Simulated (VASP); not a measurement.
**Ti2TeS: single point with PBE**

Crystal: Ti2TeS.

```
CELL_PARAMETERS angstrom
1.73018 -2.99677 0.00000
-5.19055 -2.99677 0.00000
0.00000 0.00000 -6.93011
ATOMIC_POSITIONS crystal
Ti 0.50000 0.83333 0.27953
Ti 0.00000 0.33333 0.27953
Ti 0.50000 0.83333 0.72047
Ti 0.00000 0.33333 0.72047
Te 0.00000 0.00000 0.00000
Te 0.50000 0.50000 0.00000
S 0.00000 0.00000 0.50000
S 0.50000 0.50000 0.50000
```

```
Program             : VASP 6.6.1
Task                : single point
Functional          : PBE
Potentials or basis : VASP PAW PBE potentials, release 64 (Ti_sv, Te, S)
Cutoff              : 500 eV
k mesh              : 6 × 4 × 4
Occupations         : gaussian, width 0.2 eV
Spin                : no spin polarisation
```

```json
{"Pressure": "0.1 GPa", "Largest force": "0.025 eV/Å", "Band gap on the k mesh": "zero (bands 36 and 37 overlap by 0.34 eV)"}
```

Forces on the atoms (eV/Å):
```
Ti   0.002  0.001 -0.025
Ti   0.002  0.001 -0.025
Ti   0.002  0.001  0.025
Ti   0.002  0.001  0.025
Te  -0.001 -0.001  0.000
Te  -0.001 -0.001  0.000
S   -0.003 -0.002  0.000
S   -0.003 -0.002  0.000
```

Levels at points of the mesh, in eV from the Fermi level:
| k point | band 34 | band 35 | band 36 | band 37 | band 38 | band 39 |
| --- | --- | --- | --- | --- | --- | --- |
| (0.00, 0.00, 0.00) | -1.15 | -0.75 | -0.06 | -0.06 | 0.69 | 1.01 |
| (0.50, 0.00, 0.00) | -0.70 | -0.20 | -0.20 | 0.35 | 0.35 | 0.68 |
| (0.00, 0.50, 0.00) | -1.39 | -0.64 | -0.64 | 0.62 | 0.62 | 0.88 |
| (0.50, 0.50, 0.00) | -1.59 | -0.75 | -0.75 | 0.69 | 0.69 | 1.50 |
| (0.00, 0.00, 0.50) | -0.73 | -0.63 | 0.01 | 0.01 | 0.32 | 0.32 |
| (0.50, 0.00, 0.50) | -0.78 | -0.20 | -0.20 | 0.50 | 0.50 | 1.24 |
| (0.00, 0.50, 0.50) | -0.88 | -0.64 | -0.64 | 0.38 | 0.38 | 0.39 |
| (0.50, 0.50, 0.50) | -1.11 | -0.63 | -0.63 | 0.65 | 0.65 | 1.30 |

Run time: 6.5 min on 1 thread of Intel Xeon 8259CL, on a shared host, peak memory 0.37 GiB.

Caveat: spin-orbit coupling is left out, which moves the levels of the heavy elements.
